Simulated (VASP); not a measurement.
## CsPbCl3: relaxation of volume and atoms at fixed shape with LDA

The system is CsPbCl3.

```
Cs Pb Cl
1.0
     5.60500    0.00000    0.00000
     0.00000    5.60500    0.00000
     0.00000    0.00000    5.60500
Cs Pb Cl
1 1 3
Direct
  0.00000 0.00000 0.00000
  0.50000 0.50000 0.50000
  0.50000 0.50000 0.00000
  0.00000 0.50000 0.50000
  0.50000 0.00000 0.50000
```

```
Program                : VASP 6.6.1
Task                   : relaxation of volume and atoms at fixed shape
Functional             : LDA
Potentials or basis    : VASP PAW LDA potentials, release 64 (Cs_sv, Pb_d, Cl)
Cutoff                 : 500 eV
k mesh                 : 3 × 3 × 3
Occupations            : gaussian, width 0.01 eV
Spin                   : no spin polarisation
Dipole correction      : no
Further INCAR settings : ALGO = Normal; EDIFF = 1e-07; IBRION = 2; EDIFFG = -0.05; NSW = 80; ISIF = 8
```

The relaxed volume is 33.26 Å³/atom. The relaxed cell is a = 5.499 Å, b = 5.499 Å, c = 5.499 Å, α = 90.00°, β = 90.00°, γ = 90.00°. The space group after relaxing (to 0.1 Å) is Pm-3m (No. 221) and the energy gained by relaxing is 9.7 meV/atom. The ionic steps are 3, the pressure after relaxing is 0.0 GPa and the band gap on the k mesh is 4.11 eV.

Step by step:
| step | energy change (eV) | largest force (eV/Å) | pressure (GPa) | volume (Å³) |
| --- | --- | --- | --- | --- |
| 1 | 0.0000 | 0.0000 | -1.50 | 176.09 |
| 2 | -0.0473 | 0.0000 | -0.27 | 167.79 |
| 3 | -0.0485 | 0.0000 | 0.00 | 166.32 |

Final structure:
```
Cs Pb Cl
1.0
     5.49942    0.00000    0.00000
     0.00000    5.49942    0.00000
     0.00000    0.00000    5.49942
Cs Pb Cl
1 1 3
Direct
  0.00000 0.00000 0.00000
  0.50000 0.50000 0.50000
  0.50000 0.50000 0.00000
  0.00000 0.50000 0.50000
  0.50000 0.00000 0.50000
```

Levels at points of the mesh, in eV from the valence-band top:
```csv
k point,band 19,band 20,band 21,band 22,band 23,band 24,band 25,band 26
"(0.00, 0.00, 0.00)",-1.62,-1.47,-1.47,-1.47,4.15,5.06,5.06,6.07
```

It took 54 s on 1 thread of Intel(R) Xeon(R) Processor (Emerald Rapids), with other jobs on the host, peak memory 0.22 GiB.

Caveat: spin-orbit coupling is left out, which moves the levels of the heavy elements; an odd mesh through Γ misses points on the zone boundary, where band edges can lie. Zero-point motion and thermal expansion aren't in these numbers.
